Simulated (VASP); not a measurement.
Si: single point with PBE

Si:

```xyz
2
Lattice="0.0000 2.7351 2.7351 2.7351 0.0000 2.7351 2.7351 2.7351 0.0000" Properties=species:S:1:pos:R:3 pbc="T T T"
Si    4.1027    4.1027    4.1027
Si    2.7351    2.7351    2.7351
```

```yaml
Program: VASP 6.6.1
Task: single point
Functional: PBE
Potentials_or_basis: VASP PAW PBE potentials, release 64 (Si)
Cutoff: 500 eV
k_mesh: 8 × 8 × 8
Occupations: gaussian, width 0.02 eV
Spin: no spin polarisation
Dipole_correction: no
Further_INCAR_settings: ALGO = Normal; EDIFF = 1e-06; NBANDS = 11
```

The pressure is -0.1 GPa and the band gap on the k mesh is 0.65 eV (least direct gap 2.56 eV).

Levels at points of the mesh, in eV from the valence-band top:
| k point | band 2 | band 3 | band 4 | band 5 | band 6 | band 7 |
| --- | --- | --- | --- | --- | --- | --- |
| (0.00, 0.00, 0.00) | 0.00 | 0.00 | 0.00 | 2.56 | 2.56 | 2.56 |
| (0.50, 0.00, 0.00) | -6.87 | -1.18 | -1.18 | 1.46 | 3.35 | 3.35 |
| (0.50, 0.50, 0.00) | -7.74 | -2.79 | -2.79 | 0.75 | 0.75 | 9.93 |

Wall time 5.5 s on 1 thread of Intel Xeon 8481C (shared host), peak memory 0.15 GiB.

A k mesh can miss the band edges. PBE gaps usually lie below the measured ones, often by a third to a half.
